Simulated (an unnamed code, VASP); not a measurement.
**CsPbCl3 in VASP and in the unnamed code**

```
CELL_PARAMETERS angstrom
4.09285 2.36301 3.34160
-4.09285 2.36301 3.34160
0.00000 -4.72602 3.34160
ATOMIC_POSITIONS crystal
Cs 0.50000 0.50000 0.50000
Pb 0.00000 0.00000 0.00000
Cl 0.50000 0.00005 0.99995
Cl 0.00005 0.99995 0.50000
Cl 0.99995 0.50000 0.00005
```

Alike in both runs: task single point; functional r2SCAN; k mesh 4 × 4 × 4; no spin polarisation.

```csv
,VASP,unnamed code
version,VASP 6.6.1,unnamed code
potentials or method,"VASP PAW PBE potentials, release 64 (Cs_sv, Pb_d, Cl)","plane waves, PAW"
plane-wave cutoff (eV),520,500
occupations,"gaussian, width 0.01 eV",fixed
valence electrons in the cell,44,44
```

```tsv
	VASP	unnamed code	unnamed code less VASP
gap on the k mesh at the Fermi level (eV)	2.70	2.69	-0.013
pressure (GPa)	-1.3	-1.3	+0.04
```

VASP's potentials were made for PBE, not for r2SCAN.

Spin-orbit coupling is off throughout.

Cost of the runs:

|  | VASP | unnamed code |
| --- | --- | --- |
| wall time | not given | 8.8 s |
| run on | 1 core | 2 threads |
| processor | Intel Xeon 6975P-C (Granite Rapids) | Arm Neoverse V1 |
| launch command | `mpirun -np 1 vasp_std > vasp.out` | `dft run input.yaml --threads 2 --pin off --max-ram 3686MiB --backend cpu --events-out ev --progress --plain --runs-dir out` |

Each time is that of a single run on a shared host, so it is rough. A time includes anything else that the run computed. The unnamed code was a development build.
